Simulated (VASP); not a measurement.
Set up this calculation in VASP 6.6.1, as the native input.

| Item | Value |
| --- | --- |
| Task | single point |
| Functional | PBE |
| Potentials or basis | VASP PAW PBE potentials, release 64 (K_sv, Pr_3, I), 4f in core |
| Cutoff | 500 eV |
| k mesh | 3 × 3 × 2 |
| Occupations | gaussian, width 0.15 eV |
| Spin | no spin polarisation |
| Dipole correction | no |
| Further INCAR settings | ALGO = Normal; EDIFF = 1e-06; NBANDS = 33 |

The structure of KPrI4 lies in POSCAR:

```
KPrI4
1.0
    5.9249780735      0.0000000000      0.0000000000
   -2.9624890367      5.1311815285      0.0000000000
    0.0000000000      0.0000000000     12.8975094300
K Pr I
1 1 4
Direct
    0.0000000000      0.0000000000      0.0000000000
    0.6666666667      0.3333333333      0.0000000000
    0.3333333333      0.6666666667      0.0000000000
    0.3333333333      0.6666666667      0.2731093322
    0.3333333333      0.6666666667      0.7268906678
    0.3333333333      0.6666666667      0.5000000000
```

The cell was generated, and may not be a known phase.

One way to write it, as run:

INCAR

```
SYSTEM = KPrI4
PREC = Accurate
ENCUT = 500
EDIFF = 1E-6
ISMEAR = 0
SIGMA = 0.15
LREAL = .False.
LASPH = .True.
NELM = 200
ALGO = Normal
ISIF = 2
LWAVE = .False.
LCHARG = .False.
GGA = PE
NBANDS = 33
GGA_COMPAT = .False.
LMAXMIX = 6
```

KPOINTS

```
Automatic mesh
0
Gamma
  3 3 2
  0 0 0
```

Potentials or basis: VASP PAW PBE potentials, release 64 (K_sv, Pr_3, I), 4f in core.

Launch:

```console
$ cat potpaw_PBE.64/K_sv/POTCAR potpaw_PBE.64/Pr_3/POTCAR potpaw_PBE.64/I/POTCAR > POTCAR
$ mpirun -np 1 vasp_std > vasp.out
```

It gave:

```yaml
Pressure: 0.3 GPa
Largest_force: 0.032 eV/Å
Band_gap_on_the_k_mesh: 0.11 eV (least direct gap 0.14 eV)
```

Caveat: spin-orbit coupling is left out, which moves the levels of the heavy elements; the 4f electrons are frozen in the core, so they carry no moment and show no levels.

Wall time 71 s on 1 thread of Intel(R) Xeon(R) 6975P-C (Granite Rapids), on a shared host, peak memory 0.51 GiB.
